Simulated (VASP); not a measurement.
# TePd (zincblende type) (F-43m) in VASP: electric field gradients with LDA

Aim: the electric field gradients of TePd (zincblende type) with LDA.

All numbers are computed with VASP 6.6.1; they aren't measurements. Logs are shortened: lines on timing, memory, paths and dates and some standing lists are left out, and cuts for length are marked.

## (1) The cell of the first run

The structure is cubic, space group F-43m (No. 216). Conventional cell: a = 6.051 Å, b = 6.051 Å, c = 6.051 Å, α = 90.00°, β = 90.00°, γ = 90.00°. Pd (site symmetry -43m) has 4 Te at 2.62 Å within 3.5 Å. Te (site symmetry -43m) has 4 Pd at 2.62 Å within 3.5 Å.

## (2) Electric field gradients, LDA

INCAR

```
ALGO = Normal
EDIFF = 1E-8
ENCUT = 400
GGA = CA
GGA_COMPAT = F
ISIF = 2
ISMEAR = -1
LASPH = T
LCHARG = F
LEFG = T
LREAL = F
LWAVE = F
NBANDS = 15
NELM = 120
PREC = Accurate
SIGMA = 0.08
```

KPOINTS

```
k-points
0
Gamma
  11 11 11
```

POSCAR

```
TePd
1.0
    0.0000000000      3.0253959600      3.0253959600
    3.0253959600      0.0000000000      3.0253959600
    3.0253959600      3.0253959600      0.0000000000
Pd Te
1 1
Direct
    0.0000000000      0.0000000000      0.0000000000
    0.2500000000      0.2500000000      0.2500000000
```

Potentials or basis: VASP PAW LDA potentials, release 64 (Pd, Te).

Run with:

```
cat potpaw_LDA.64/Pd/POTCAR potpaw_LDA.64/Te/POTCAR > POTCAR
mpirun -np 1 vasp_std > vasp.out
```

OUTCAR:

```text
EDIFF = 1E-8
   ENCUT = 400
   GGA = CA
   ISIF = 2
   ISMEAR = -1
   LASPH = T
   LREAL = F
   NELM = 120
   PREC = Accurate

 ion  position               nearest neighbor table
   1  0.000  0.000  0.000-   2 2.62   2 2.62   2 2.62   2 2.62
   2  0.250  0.250  0.250-   1 2.62   1 2.62   1 2.62   1 2.62

  LATTYP: Found a face centered cubic cell.
 ALAT       =     6.0507919200

  Lattice vectors:

 A1 = (   0.0000000000,   3.0253959600,   3.0253959600)
 A2 = (   3.0253959600,   0.0000000000,   3.0253959600)
 A3 = (   3.0253959600,   3.0253959600,   0.0000000000)

Analysis of symmetry for initial positions (statically):
=====================================================================
 Subroutine PRICEL returns:
 Original cell was already a primitive cell.

 Routine SETGRP: Setting up the symmetry group for a
 face centered cubic supercell.

 Subroutine GETGRP returns: Found 24 space group operations
 (whereof 24 operations were pure point group operations)
 out of a pool of 48 trial point group operations.

The static configuration has the point symmetry T_d .

Analysis of symmetry for dynamics (positions and initial velocities):
=====================================================================
 Subroutine PRICEL returns:
 Original cell was already a primitive cell.

 Routine SETGRP: Setting up the symmetry group for a
 face centered cubic supercell.

 Subroutine GETGRP returns: Found 24 space group operations
 (whereof 24 operations were pure point group operations)
 out of a pool of 48 trial point group operations.

The dynamic configuration has the point symmetry T_d .

 Subroutine INISYM returns: Found 24 space group operations
 (whereof 24 operations are pure point group operations),
 and found     1 'primitive' translations

----------------------------------------------------------------------------------------

                                     Primitive cell

  volume of cell :      55.3830

  direct lattice vectors                    reciprocal lattice vectors
     0.000000000  3.025395960  3.025395960    -0.165267623  0.165267623  0.165267623
     3.025395960  0.000000000  3.025395960     0.165267623 -0.165267623  0.165267623
     3.025395960  3.025395960  0.000000000     0.165267623  0.165267623 -0.165267623

  length of vectors
     4.278555998  4.278555998  4.278555998     0.286251920  0.286251920  0.286251920

  position of ions in fractional coordinates (direct lattice)
     0.000000000  0.000000000  0.000000000
     0.250000000  0.250000000  0.250000000

  ion indices of the primitive-cell ions
   primitive index   ion index
                 1           1
                 2           2

----------------------------------------------------------------------------------------

 KPOINTS: k-points

Automatic generation of k-mesh.
 Grid dimensions read from file:
 generate k-points for:   11   11   11

 Generating k-lattice:

  Cartesian coordinates                     Fractional coordinates (reciprocal lattice)
    -0.015024329  0.015024329  0.015024329     0.090909091  0.000000000  0.000000000
     0.015024329 -0.015024329  0.015024329     0.000000000  0.090909091  0.000000000
     0.015024329  0.015024329 -0.015024329     0.000000000  0.000000000  0.090909091

  Length of vectors
     0.026022902  0.026022902  0.026022902

  Shift w.r.t. Gamma in fractional coordinates (k-lattice)
     0.000000000  0.000000000  0.000000000

 Subroutine IBZKPT returns following result:
 ===========================================

 Found     56 irreducible k-points:

 Following reciprocal coordinates:
            Coordinates               Weight
  0.000000  0.000000  0.000000      1.000000
  0.090909  0.000000  0.000000      8.000000
  0.181818  0.000000  0.000000      8.000000
  0.272727  0.000000  0.000000      8.000000
  0.363636  0.000000  0.000000      8.000000
  0.454545  0.000000  0.000000      8.000000
[... 16 lines left out ...]
 -0.272727  0.181818  0.000000     24.000000
 -0.181818  0.181818  0.000000     12.000000
 [... further k-points ...]
   k-points           NKPTS =     56   k-points in BZ     NKDIM =     56   number of bands    NBANDS=     15
   number of dos      NEDOS =    301   number of ions     NIONS =      2
   total plane-waves  NPLWV =  21952
   dimension x,y,z NGX =    28 NGY =   28 NGZ =   28
   dimension x,y,z NGXF=    56 NGYF=   56 NGZF=   56
   ions per type =               1   1
   NGX,Y,Z   is equivalent  to a cutoff of  10.88, 10.88, 10.88 a.u.
   NGXF,Y,Z  is equivalent  to a cutoff of  21.76, 21.76, 21.76 a.u.
 SYSTEM =  unknown system
   PREC   = accura    normal or accurate (medium, high low for compatibility)
   ISTART =      0    job   : 0-new  1-cont  2-samecut
   ICHARG =      2    charge: 1-file 2-atom 10-const
   ISPIN  =      1    spin polarized calculation?
   LNONCOLLINEAR =      F non collinear calculations
   LSORBIT =      F    spin-orbit coupling
   LASPH  =      T    aspherical Exc in radial PAW
   ENCUT  =  400.0 eV  29.40 Ry    5.42 a.u.   6.98  6.98  6.98*2*pi/ulx,y,z
   NELM   =    120;   NELMIN=  2; NELMDL= -5     # of ELM steps
   EDIFF  = 0.1E-07   stopping-criterion for ELM
   LREAL  =      F    real-space projection
   EDIFFG = 0.1E-06   stopping-criterion for IOM
   NSW    =      0    number of steps for IOM
   IBRION =     -1    ionic relax: 0-MD 1-quasi-New 2-CG
   NFREE  =      0    steps in history (QN), initial steepest desc. (CG)
   ISIF   =      2    stress and relaxation
   ISYM   =      2    0-nonsym 1-usesym 2-fastsym
   POTIM  = 0.5000    time-step for ionic-motion
   TEBEG  =    0.0;   TEEND  =   0.0 temperature during run
   PSTRESS=    0.0 pullay stress
   NELECT =      16.0000    total number of electrons
   NUPDOWN=      -1.0000    fix difference up-down
   EMIN   =  10.00;   EMAX   =-10.00  energy-range for DOS
   EFERMI =   0.00;   METHOD = LEGACY
   ISMEAR =    -1;   SIGMA  =   0.08  broadening in eV -4-tet -1-fermi 0-gaus
   EFERMI_NEDOS =   21; number of points for ismear=-14 and -15
   IALGO  =     38    algorithm
   IMIX   =      4    mixing-type and parameters
     AMIX     =   0.40;   BMIX     =  1.00
     AMIX_MAG =   1.60;   BMIX_MAG =  1.00
  volume/ion in A,a.u.               =      27.69       186.87
  Fermi-wavevector in a.u.,A,eV,Ry     =   1.082238  2.045132 15.935662  1.171238
  Thomas-Fermi vector in A             =   2.218274
   LORBIT       =      0    0 simple, 1 ext, 2 COOP (PROOUT), +10 PAW based schemes
   GGA     = CA    functional components
   LHFCALC =     F    Hartree Fock is set to
   AEXX    =    0.0000 exact exchange contribution
   IVDW    =     0    specifies the selected vdW correction
   LEPSILON=     F    determine dielectric tensor
   LRPA    =     F    only Hartree local field effects (RPA)
 non-spin polarized calculation
  energy-cutoff  :      400.00
  volume of cell :       55.38
 maximum number of plane-waves:      1026
   NGX = 13   NGY = 13   NGZ = 13

 number of electron      15.9999996 magnetization

 Free energy of the ion-electron system (eV)
  ---------------------------------------------------
  ext. energy  EPLUGINS =         0.00000000
  ---------------------------------------------------
  free energy    TOTEN  =       -10.45473869 eV

  energy without entropy =      -10.41669356  energy(sigma->0) =      -10.43571613

 E-fermi :   5.2782     XC(G=0):  -9.8759

 val. band max:        5.2716928902   @ k =   0.4545   0.1818   0.0000
 cond. band min:       5.3141031946   @ k =  -0.3636   0.2727   0.0909
 fundamental gap:      0.0424103044
 Fermi energy:         5.2781784292

 k-point     1 :       0.0000    0.0000    0.0000
  band No.  band energies     occupation
      1      -6.7931      2.00000
      2       1.0134      2.00000
      3       1.0134      2.00000
      4       1.0134      2.00000
      5       2.6851      2.00000
      6       2.6851      2.00000
      7       7.4354      0.00000
      8       7.4354      0.00000
      9       7.4354      0.00000
     10       7.9704      0.00000
     11      11.3487      0.00000
     12      11.3487      0.00000
     13      11.3487      0.00000
     14      14.7776      0.00000
[... 401 lines left out ...]
      2       0.7679      2.00000
      3       1.1719      2.00000
      4       1.2067      2.00000
      5       2.5889      2.00000
      6       2.7359      2.00000
      7       4.6573      1.99915
      8       5.2531      1.15519
      9       6.7329      0.00000
     10      10.0975      0.00000
     11      11.5423      0.00000
     12      11.9804      0.00000
     13      12.1904      0.00000
     14      14.4880      0.00000
     15      16.5625      0.00000

 [... further k-points ...]

------------------------ aborting loop because EDIFF is reached ----------------------------------------

  FORCE on cell =-STRESS in cart. coord.  units (eV):
  Direction    XX          YY          ZZ          XY          YZ          ZX
  --------------------------------------------------------------------------------------
  -------------------------------------------------------------------------------------
  Total       -1.9866429     -1.9866429     -1.9866429      0.0000000      0.0000000      0.0000000
  in kB      -57.4716582    -57.4716582    -57.4716582      0.0000000      0.0000000      0.0000000
  external PRESSURE =     -57.4716582 kB  Pullay stress =       0.0000000 kB

 VOLUME and BASIS-vectors are now :
 -----------------------------------------------------------------------------
  energy-cutoff  :      400.00
  volume of cell :       55.38
      direct lattice vectors                 reciprocal lattice vectors
     0.000000000  3.025395960  3.025395960    -0.165267623  0.165267623  0.165267623
     3.025395960  0.000000000  3.025395960     0.165267623 -0.165267623  0.165267623
     3.025395960  3.025395960  0.000000000     0.165267623  0.165267623 -0.165267623

 POSITION                                       TOTAL-FORCE (eV/Angst)
 -----------------------------------------------------------------------------------
      0.00000      0.00000      0.00000        -0.000000     -0.000000      0.000000
      1.51270      1.51270      1.51270         0.000000      0.000000     -0.000000
 -----------------------------------------------------------------------------------
    total drift:                                0.000001      0.000001      0.000001

  FREE ENERGIE OF THE ION-ELECTRON SYSTEM (eV)
  ---------------------------------------------------
  free  energy   TOTEN  =       -10.4547386937 eV

  energy  without entropy=      -10.4166935569  energy(sigma->0) =      -10.43571613

 Electric field gradients (V/A^2)
---------------------------------------------------------------------
 ion       V_xx      V_yy      V_zz      V_xy      V_xz      V_yz
---------------------------------------------------------------------
   1       0.000    -0.000     0.000     0.001     0.001     0.001
   2       0.000    -0.000     0.000     0.000     0.000     0.000
---------------------------------------------------------------------

 Electric field gradients after diagonalization (V/A^2)
 (convention: |V_zz| > |V_xx| > |V_yy|)
----------------------------------------------------------------------
 ion       V_xx      V_yy      V_zz     asymmetry (V_yy - V_xx)/ V_zz
----------------------------------------------------------------------
   1      -0.001    -0.001     0.003       0.000
   2      -0.000    -0.000     0.001       0.000
----------------------------------------------------------------------

           NMR quadrupolar parameters

 Cq : quadrupolar parameter    Cq=e*Q*V_zz/h
 eta: asymmetry parameters     (V_yy - V_xx)/ V_zz
 Q  : nuclear electric quadrupole moment in mb (millibarn)
----------------------------------------------------------------------
 ion       Cq(MHz)       eta       Q (mb)
----------------------------------------------------------------------
   1       0.000       0.000       1.000
   2       0.000       0.000       1.000
----------------------------------------------------------------------
```

It took 31 s on 1 thread of Intel Xeon 8481C, shared host; peak memory 0.16 GiB.

What came out:

```
Free energy                             : -10.4547 eV
Pressure                                : -5.7 GPa
Band gap on the k mesh                  : zero (bands 8 and 9 overlap by 3.19 eV)
Largest electric field gradient by atom : under 0.05 V/Å² on every atom
```

Levels at points of the mesh, in eV from the Fermi level:
| k point | band 4 | band 5 | band 6 | band 7 | band 8 | band 9 | band 10 | band 11 | band 12 | band 13 |
| --- | --- | --- | --- | --- | --- | --- | --- | --- | --- | --- |
| (0.00, 0.00, 0.00) | -4.26 | -2.59 | -2.59 | 2.16 | 2.16 | 2.16 | 2.69 | 6.07 | 6.07 | 6.07 |

Caveat: the cell stands under tension; spin-orbit coupling is left out, which moves the levels of the heavy elements.

The gap in the log of VASP goes by the Fermi energy; the results here count the filled bands.